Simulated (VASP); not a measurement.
**TaC2: single point with PBE**

The system is TaC2.

```xyz
6
Lattice="0.0000 3.1047 3.1047 3.1047 0.0000 3.1047 3.1047 3.1047 0.0000" Properties=species:S:1:pos:R:3 pbc="T T T"
Ta    3.1047    3.1047    3.1047
Ta    4.6570    4.6570    4.6570
C     0.7762    0.7762    0.7762
C     0.7762    2.3285    2.3285
C     2.3285    2.3285    0.7762
C     2.3285    0.7762    2.3285
```

The cell was generated, and may not be a known phase.

```json
{"Program": "VASP 6.6.1", "Task": "single point", "Functional": "PBE", "Potentials or basis": "VASP PAW PBE potentials, release 64 (Ta_pv, C)", "Cutoff": "600 eV", "k mesh": "4 × 4 × 4", "Occupations": "gaussian, width 0.1 eV", "Spin": "no spin polarisation", "Dipole correction": "no", "Further INCAR settings": "ALGO = Normal; EDIFF = 1e-06; NBANDS = 28"}
```

```yaml
Pressure: 0.1 GPa
Band_gap_on_the_k_mesh: zero (bands 19 and 20 overlap by 1.79 eV)
```

Levels at points of the mesh, in eV from the Fermi level:
```
           k point  band 17  band 18  band 19  band 20  band 21  band 22
(0.00, 0.00, 0.00)     0.25     0.25     0.25     0.43     3.53     3.53
(0.50, 0.00, 0.00)    -1.62    -1.62    -0.27     0.41     1.60     1.60
(0.50, 0.50, 0.00)    -1.59    -1.59    -1.54    -1.54     0.16     0.16
```

Run time: 18 s on 1 thread of Intel Xeon 8481C (shared host), peak memory 0.2 GiB.

Caveat: the k points lie up to 0.44 Å⁻¹ apart, too coarse for converged energies and pressures of a metal; spin-orbit coupling is left out, which moves the levels of the heavy elements.
